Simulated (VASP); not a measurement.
# TiN (Fm-3m) in VASP: notebook, part 2 of 2

VASP 6.6.1.

## Step 4: Relaxation of cell and atoms, PBE+D3(BJ)

File INCAR:

```
PREC = Accurate
ENCUT = 600
EDIFF = 1E-7
ISMEAR = 0
SIGMA = 0.1
LREAL = F
LASPH = T
NELM = 120
ALGO = Normal
ISIF = 3
LWAVE = F
LCHARG = F
GGA = PE
IVDW = 12
IBRION = 2
NSW = 100
EDIFFG = -0.002
GGA_COMPAT = F
NELMIN = 4
```

File KPOINTS:

```
Automatic mesh
0
Gamma
  18 18 18
```

File POSCAR:

```
TiN
1.0
    0.0000000000      2.1190000000      2.1190000000
    2.1190000000      0.0000000000      2.1190000000
    2.1190000000      2.1190000000      0.0000000000
Ti N
1 1
Direct
    0.0000000000      0.0000000000      0.0000000000
    0.5000000000      0.5000000000      0.5000000000
```

Potentials or basis: VASP PAW PBE potentials, release 64 (Ti_sv, N).

On the command line:

```
> cat potpaw_PBE.64/Ti_sv/POTCAR potpaw_PBE.64/N/POTCAR > POTCAR
> mpirun -np 1 vasp_std > vasp.out
```

OUTCAR:

```text
PREC = Accurate
   ENCUT = 600
   EDIFF = 1E-7
   ISMEAR = 0
   LREAL = F
   LASPH = T
   NELM = 120
   ISIF = 3
   GGA = PE
   IVDW = 12
   IBRION = 2
   NSW = 100
   EDIFFG = -0.002
   NELMIN = 4
 IVDW          = 12

 ion  position               nearest neighbor table
   1  0.000  0.000  0.000-   2 2.12   2 2.12   2 2.12   2 2.12   2 2.12   2 2.12
   2  0.500  0.500  0.500-   1 2.12   1 2.12   1 2.12   1 2.12   1 2.12   1 2.12

  LATTYP: Found a face centered cubic cell.
 ALAT       =     4.2380000000

  Lattice vectors:

 A1 = (   0.0000000000,   2.1190000000,   2.1190000000)
 A2 = (   2.1190000000,   0.0000000000,   2.1190000000)
 A3 = (   2.1190000000,   2.1190000000,   0.0000000000)

Analysis of symmetry for initial positions (statically):
=====================================================================
 Subroutine PRICEL returns:
 Original cell was already a primitive cell.

 Routine SETGRP: Setting up the symmetry group for a
 face centered cubic supercell.

 Subroutine GETGRP returns: Found 48 space group operations
 (whereof 48 operations were pure point group operations)
 out of a pool of 48 trial point group operations.

The static configuration has the point symmetry O_h .

Analysis of symmetry for dynamics (positions and initial velocities):
=====================================================================
 Subroutine PRICEL returns:
 Original cell was already a primitive cell.

[... 153 lines left out ...]
  ---------------------------------------------------
  free energy    TOTEN  =       -19.63877790 eV

  energy without entropy =      -19.63454250  energy(sigma->0) =      -19.63666020

------------------------ aborting loop because EDIFF is reached ----------------------------------------

 Edisp (eV)   -0.93868

 E8    (eV) :    -0.3962
[... 71 lines left out ...]
--------------------------------------- Ionic step        3  -------------------------------------------

 number of electron      16.9999999 magnetization

 Free energy of the ion-electron system (eV)
  ---------------------------------------------------
  ext. energy  EPLUGINS =         0.00000000
  ---------------------------------------------------
  free energy    TOTEN  =       -19.62531191 eV

  energy without entropy =      -19.62121826  energy(sigma->0) =      -19.62326509

 E-fermi :  11.7849     XC(G=0): -13.1551

 val. band max:       11.7517473320   @ k =  -0.1667   0.1111   0.0000
 cond. band min:      11.7909604962   @ k =   0.1111   0.0556   0.0000
 fundamental gap:      0.0392131642
 Fermi energy:        11.7848860424

 k-point     1 :       0.0000    0.0000    0.0000
  band No.  band energies     occupation
      1     -46.0528      2.00000
      2     -22.0144      2.00000
      3     -22.0144      2.00000
      4     -22.0144      2.00000
      5      -5.4714      2.00000
      6       9.7050      2.00000
      7       9.7050      2.00000
      8       9.7050      2.00000
      9      11.1463      2.00000
     10      11.1463      2.00000
     11      11.1463      2.00000
     12      12.3827      0.00000
[... 331 lines left out ...]
 k-point    24 :      -0.2222    0.0556    0.0000
  band No.  band energies     occupation
      1     -46.0001      2.00000
      2     -22.3568      2.00000
      3     -22.0665      2.00000
      4     -22.0339      2.00000
      5      -4.3899      2.00000
      6       6.2162      2.00000
      7       7.2778      2.00000
      8       7.6002      2.00000
      9      12.0252      0.00068
     10      12.2430      0.00000
     11      12.7439      0.00000
     12      14.8165      0.00000

 [... further k-points ...]

------------------------ aborting loop because EDIFF is reached ----------------------------------------

 Edisp (eV)   -0.96014

 E8    (eV) :    -0.4054
[... 25 lines left out ...]
  FREE ENERGIE OF THE ION-ELECTRON SYSTEM (eV)
  ---------------------------------------------------
  free  energy   TOTEN  =       -20.5854537063 eV

  energy  without entropy=      -20.5813600588  energy(sigma->0) =      -20.58340688

 reached required accuracy - stopping structural energy minimisation
```

It took 2.1 min on 1 thread of Intel Xeon 8481C, shared host; peak memory 0.2 GiB.

What came out:

```yaml
Free_energy: -20.5855 eV
Relaxed_volume: 9.31 Å³/atom
Relaxed_cell: a = 2.975 Å, b = 2.975 Å, c = 2.975 Å, α = 60.00°, β = 60.00°, γ = 60.00°
Space_group_after_relaxing_to_0.1_Å: Fm-3m (No. 225)
Energy_gained_by_relaxing: 4.0 meV/atom
Ionic_steps: 3
Pressure_after_relaxing: 0.0 GPa
Band_gap_on_the_k_mesh: zero (an odd number of electrons rules out a gap without spin polarisation)
Dispersion_energy_per_atom: -0.480 eV
```

Step by step:
| step | energy change (eV) | largest force (eV/Å) | pressure (GPa) | volume (Å³) |
| --- | --- | --- | --- | --- |
| 1 | 0.0000 | 0.0000 | -6.15 | 19.03 |
| 2 | 0.0094 | 0.0000 | 10.00 | 18.04 |
| 3 | -0.0080 | 0.0000 | -0.02 | 18.62 |

Final structure:
```xyz
2
Lattice="0.0000 2.1037 2.1037 2.1037 0.0000 2.1037 2.1037 2.1037 0.0000" Properties=species:S:1:pos:R:3 pbc="T T T"
Ti    0.0000    0.0000    0.0000
N     2.1037    2.1037    2.1037
```

Caveat: an odd number of electrons without spin polarisation forces a metal; a magnetic or distorted state may lie lower.

## Step 5: Summary

```csv
task,cell,k mesh,gap on the mesh (eV),pressure (GPa)
single point,"a = 2.997 Å, angles 60.0°, 2 atoms",8 × 8 × 8,none,-5.9
single point,"a = 2.974 Å, angles 60.0°, 2 atoms",18 × 18 × 18,none,0.3
relaxation of cell and atoms,"relaxed from a = 2.997 Å, angles 60.0°, 2 atoms",18 × 18 × 18,none,0.0
```

Alike in all rows: level PBE+D3(BJ); potentials or basis VASP PAW PBE potentials, release 64 (Ti_sv, N); no spin polarisation; cutoff (eV) 600; smearing gaussian 0.1 eV.

Caveats: an odd number of electrons without spin polarisation forces a metal; a magnetic or distorted state may lie lower; the cell stands under tension (at least some runs).

Total energies depend on the potentials used, so only differences within one code and one set of settings carry meaning.

The gap in the log of VASP goes by the Fermi energy; the results here count the filled bands.